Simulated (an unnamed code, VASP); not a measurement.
**Two plane-wave programs on Ta**

The input POSCAR:

```
Ta
1.0
    3.8615843961      0.0000000000      0.0000000000
   -1.9307921981      3.3442301859      0.0000000000
    0.0000000000      0.0000000000      4.3810967634
Ta
3
Direct
    0.2254000000      0.0000000000      0.3333333333
    0.0000000000      0.2254000000      0.6666666667
    0.7746000000      0.7746000000      0.0000000000
```

File INCAR.step1:

```
ALGO = Normal
EDIFF = 1E-4
ENCUT = 600
GGA = PE
ISMEAR = 0
LASPH = T
LCHARG = F
LREAL = F
LWAVE = T
NELM = 100
PREC = Accurate
SIGMA = 0.1
```

Contents of INCAR.step2:

```
ALGO = Normal
EDIFF = 1E-6
EDIFFG = -0.04
ENCUT = 600
IBRION = 2
ISIF = 3
ISMEAR = 0
ISTART = 1
LASPH = T
LCHARG = F
LMIXTAU = T
LREAL = F
LWAVE = F
METAGGA = R2SCAN
NELM = 100
NSW = 90
PREC = Accurate
SIGMA = 0.1
```

File KPOINTS:

```
k-points
0
Gamma
  6 6 4
```

Input for the unnamed code:

```yaml
crystal:
  lattice:
    - [3.8615843961, 0.0, 0.0]
    - [-1.9307921981, 3.3442301859, 0.0]
    - [0.0, 0.0, 4.3810967634]
  atoms:
    - { symbol: Ta, position: [0.2254, 0.0, 0.3333333333] }
    - { symbol: Ta, position: [0.0, 0.2254, 0.6666666667] }
    - { symbol: Ta, position: [0.7746, 0.7746, 0.0] }
basis:
  ecutwfc: 500
kpoints:
  mp_grid: { grid: [6, 6, 4] }
hamiltonian:
  xc: r2scan
scf:
  occupations: { method: gaussian, width: 0.1 }
  lower_state_search: "off"
output:
  forces: true
  stress: true
  eigenvalues: true
relax:
  adjacent_minimum: "off"
  f_tol: 0.04
  max_steps: 70
  cell: { stress_tol: 0.4 }
```

Alike in both runs: task relaxation of cell and atoms; functional r2SCAN; k mesh 6 × 6 × 4; occupations gaussian, width 0.1 eV; no spin polarisation.

|  | VASP | unnamed code |
| --- | --- | --- |
| version | VASP 6.6.1 | unnamed code |
| potentials or method | VASP PAW PBE potentials, release 64 (Ta_pv) | scalar-relativistic, plane waves, PAW |
| plane-wave cutoff (eV) | 600 | 500 |
| valence electrons in the cell | 33 | 39 |

|  | VASP | unnamed code | unnamed code less VASP |
| --- | --- | --- | --- |
| gap on the k mesh at the Fermi level, each at its own relaxed structure (eV) | none | none | - |
| relaxed volume (Å³/atom) | 18.60 | 18.02 | -0.586 |
| relaxed length of the cell vector where the two differ most in proportion (Å) | 7.227 | 2.931 | -4.2955 |

VASP's potentials were made for PBE, not for r2SCAN. A gap of «none» marks a metal or a gap that the smearing closes. One of these differences is far larger than is usual between the two programs; its cause wasn't traced. VASP's potentials hold 33 valence electrons a cell and the unnamed code's 39, so a difference there can come from the potentials and not from the codes.

Neither program's run includes spin-orbit coupling.
